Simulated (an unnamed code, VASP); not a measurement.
Two plane-wave programs on Hg

```
CELL_PARAMETERS angstrom
-1.87674 1.87674 1.91684
1.87674 -1.87674 1.91684
1.87674 1.87674 -1.91684
ATOMIC_POSITIONS crystal
Hg 0.50000 0.50000 0.00000
```

Alike in both runs: task relaxation of cell and atoms; functional PBEsol; k mesh 16 × 16 × 16; occupations gaussian, width 0.1 eV; no spin polarisation.

|  | VASP | unnamed code |
| --- | --- | --- |
| version | VASP 6.6.1 | unnamed code |
| potentials or method | VASP PAW PBE potentials, release 64 (Hg) | scalar-relativistic, plane waves, PAW |
| plane-wave cutoff (eV) | 600 | 420 |
| valence electrons in the cell | 12 | 20 |

|  | VASP | unnamed code | unnamed code less VASP |
| --- | --- | --- | --- |
| gap on the k mesh at the Fermi level, each at its own relaxed structure (eV) | none | none | - |
| relaxed volume (Å³/atom) | 24.17 | 23.92 | -0.250 |
| relaxed length of the cell vector where the two differ most in proportion (Å) | 3.155 | 3.144 | -0.0109 |

VASP's potentials were made for PBE, not for PBEsol. A gap of «none» marks a metal or a gap that the smearing closes. VASP's potentials hold 12 valence electrons a cell and the unnamed code's 20, so a difference there can come from the potentials and not from the codes.

Neither program's run includes spin-orbit coupling.
